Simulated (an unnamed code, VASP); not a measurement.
**BN in VASP and in the unnamed code**

File INCAR:

```
PREC     = Accurate       # precision mode
ENCUT    = 1330           # plane-wave cutoff, eV
EDIFF    = 1E-7           # SCF threshold, eV
ISMEAR   = 0              # smearing method
SIGMA    = 0.02           # smearing width, eV
LREAL    = F              # projectors in reciprocal space
LASPH    = T              # aspherical terms in the spheres
NELM     = 120            # most SCF steps
ALGO     = Normal         # electronic algorithm
ISIF     = 3              # what is computed and relaxed
LWAVE    = F              # write WAVECAR
LCHARG   = F              # write CHGCAR
GGA      = PE             # functional
IBRION   = 2              # ionic algorithm
NSW      = 100            # ionic steps
EDIFFG   = -0.01          # ionic threshold
GGA_COMPAT= F            
NELMIN   = 4
```

Contents of KPOINTS:

```
regular mesh
0
Gamma
  12 12 4
```

File POSCAR:

```
BN
1.0
    2.5119776668      0.0000000000      0.0000000000
   -1.2559888334      2.1754364731      0.0000000000
    0.0000000000      0.0000000000      7.8467541623
B N
2 2
Direct
    0.6666666667      0.3333333333      0.2500000000
    0.3333333333      0.6666666667      0.7500000000
    0.3333333333      0.6666666667      0.2500000000
    0.6666666667      0.3333333333      0.7500000000
```

Input for the unnamed code:

```yaml
crystal:
  lattice:
    - [2.5119776668, 0.0, 0.0]
    - [-1.2559888334, 2.1754364731, 0.0]
    - [0.0, 0.0, 7.8467541623]
  atoms:
    - { symbol: B, position: [0.6666666667, 0.3333333333, 0.25] }
    - { symbol: B, position: [0.3333333333, 0.6666666667, 0.75] }
    - { symbol: "N", position: [0.3333333333, 0.6666666667, 0.25] }
    - { symbol: "N", position: [0.6666666667, 0.3333333333, 0.75] }
basis:
  ecutwfc: 420
kpoints:
  mp_grid: { grid: [12, 12, 4] }
hamiltonian:
  xc: pbe
scf:
  occupations: { method: gaussian, width: 0.02 }
output:
  forces: true
  stress: true
  eigenvalues: true
  write_density: true
  write_potential: true
  elf: true
  volumetric_format: npy
relax:
  adjacent_minimum: "off"
  f_tol: 0.01
  max_steps: 80
  cell: { stress_tol: 0.05 }
```

Alike in both runs: task relaxation of cell and atoms; functional PBE; k mesh 12 × 12 × 4; occupations gaussian, width 0.02 eV; no spin polarisation.

|  | VASP | unnamed code |
| --- | --- | --- |
| version | VASP 6.6.1 | unnamed code |
| potentials or method | VASP PAW PBE potentials, release 64 (B_h, N_h) | scalar-relativistic, plane waves, PAW |
| plane-wave cutoff (eV) | 1330 | 420 |
| valence electrons in the cell | 16 | 16 |

The unnamed code gave:

```
gap on the k mesh at the Fermi level, each at its own relaxed structure (eV)  : 4.40
relaxed volume (Å³/atom)                                                      : 11.39
relaxed length of the cell vector where the two differ most in proportion (Å) : 8.334
```

Question: What did VASP give for the same quantities?

Answer: gap on the k mesh at the Fermi level, each at its own relaxed structure (eV): 4.51; relaxed volume (Å³/atom): 10.72; relaxed length of the cell vector where the two differ most in proportion (Å): 7.848.

One of these differences is far larger than is usual between the two programs; its cause wasn't traced.

Cost of the runs:

|  | VASP | unnamed code |
| --- | --- | --- |
| wall time | not given | 40 s |
| run on | 1 core | 1 thread |
| processor | Intel Xeon Platinum 8488C (Sapphire Rapids) | Intel Xeon at 2.7 GHz |
| launch command | `mpirun -np 1 vasp_std > vasp.out` | `dft run input.yaml --threads 1 --pin off --max-ram 2560MiB --backend cpu --events-out ev --progress --plain --runs-dir out` |

Each run was timed once on a host shared with other jobs, which can slow it. The unnamed code's time covers its whole relaxation, of 14 steps. The unnamed code was a development build.
